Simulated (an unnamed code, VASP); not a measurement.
BaNaMg6: VASP beside the unnamed code

Contents of INCAR:

```
ALGO     = Fast           # electronic algorithm
EDIFF    = 1E-7           # SCF threshold, eV
ENCUT    = 520            # plane-wave cutoff, eV
GGA      = PE             # functional
ISIF     = 2              # what is computed and relaxed
ISMEAR   = -1             # smearing method
LASPH    = T              # aspherical terms in the spheres
LCHARG   = F              # write CHGCAR
LREAL    = F              # projectors in reciprocal space
LWAVE    = F              # write WAVECAR
NBANDS   = 24             # bands
NELM     = 60             # most SCF steps
PREC     = Accurate       # precision mode
SIGMA    = 0.05           # smearing width, eV
```

KPOINTS

```
k-points
0
Gamma
  5 5 5
```

File POSCAR:

```
BaNaMg6
1.0
    5.4917876035      0.0000000000      0.0000000000
    0.0000000000      3.4060742414      6.5611723160
    0.0000000000     -3.4060742414      6.5611723160
Ba Mg Na
1 6 1
Direct
    0.5000000000      0.6777020000      0.6777020000
    0.0000000000      0.8491800000      0.8491800000
    0.0000000000      0.3324470000      0.3324470000
    0.0000000000      0.3033160000      0.8197440000
    0.0000000000      0.8197440000      0.3033160000
    0.5000000000      0.1710630000      0.6778290000
    0.5000000000      0.6778290000      0.1710630000
    0.5000000000      0.1687150000      0.1687150000
```

File input.yaml:

```yaml
crystal:
  lattice:
    - [5.4917876035, 0.0, 0.0]
    - [0.0, 3.4060742414, 6.561172316]
    - [0.0, -3.4060742414, 6.561172316]
  atoms:
    - { symbol: Ba, position: [0.5, 0.677702, 0.677702] }
    - { symbol: Mg, position: [0.0, 0.84918, 0.84918] }
    - { symbol: Mg, position: [0.0, 0.332447, 0.332447] }
    - { symbol: Mg, position: [0.0, 0.303316, 0.819744] }
    - { symbol: Mg, position: [0.0, 0.819744, 0.303316] }
    - { symbol: Mg, position: [0.5, 0.171063, 0.677829] }
    - { symbol: Mg, position: [0.5, 0.677829, 0.171063] }
    - { symbol: Na, position: [0.5, 0.168715, 0.168715] }
hamiltonian:
  xc: pbe
  pseudopotentials: { kind: paw }
kpoints:
  mp_grid: { grid: [5, 5, 5] }
scf:
  occupations: { method: fermi_dirac, width: 0.05 }
output:
  forces: true
  stress: true
  eigenvalues: true
```

Alike in both runs: task single point; functional PBE; k mesh 5 × 5 × 5; occupations fermi-dirac, width 0.05 eV; no spin polarisation.

```csv
,VASP,unnamed code
version,VASP 6.6.1,unnamed code
potentials or method,"VASP PAW PBE potentials, release 64 (Ba_sv, Mg, Na_pv)",unnamed-code PAW
plane-wave cutoff (eV),520,420
valence electrons in the cell,29,79
```

The unnamed code gave:

| Quantity | Value |
| --- | --- |
| gap on the k mesh at the Fermi level (eV) | none |
| pressure (GPa) | -1.1 |
| traceless stress, the component that is largest in VASP (GPa) | 0.21 |
| rms of the force components (eV/Å) | 0.044 |

Estimate VASP's values.

gap on the k mesh at the Fermi level (eV): none; pressure (GPa): -1.1; traceless stress, the component that is largest in VASP (GPa): 0.20; rms of the force components (eV/Å): 0.047.

Atom by atom the forces differ by 0.004 eV/Å (rms over components). A gap of «none» marks a metal or a gap that the smearing closes. The functional is the same, so the differences come from potentials, cutoffs and numerics. VASP's potentials hold 29 valence electrons a cell and the unnamed code's 79, so a difference there can come from the potentials and not from the codes.

Spin-orbit coupling is off throughout.

Run times:

|  | VASP | unnamed code |
| --- | --- | --- |
| wall time | not given | 7.6 s |
| run on | 1 core | 4 threads |
| processor | Intel Xeon Platinum 8259CL (Skylake/Cascade Lake) | Arm Neoverse V1 |
| launch command | `mpirun -np 1 vasp_std > vasp.out` | `dft run input.yaml --threads 4 --pin off --max-ram 10240MiB --backend cpu --events-out ev --progress --plain --runs-dir out` |

Each time is that of a single run on a host shared with other jobs, which can slow it. A time includes anything else that the run computed. The unnamed code was a development build.
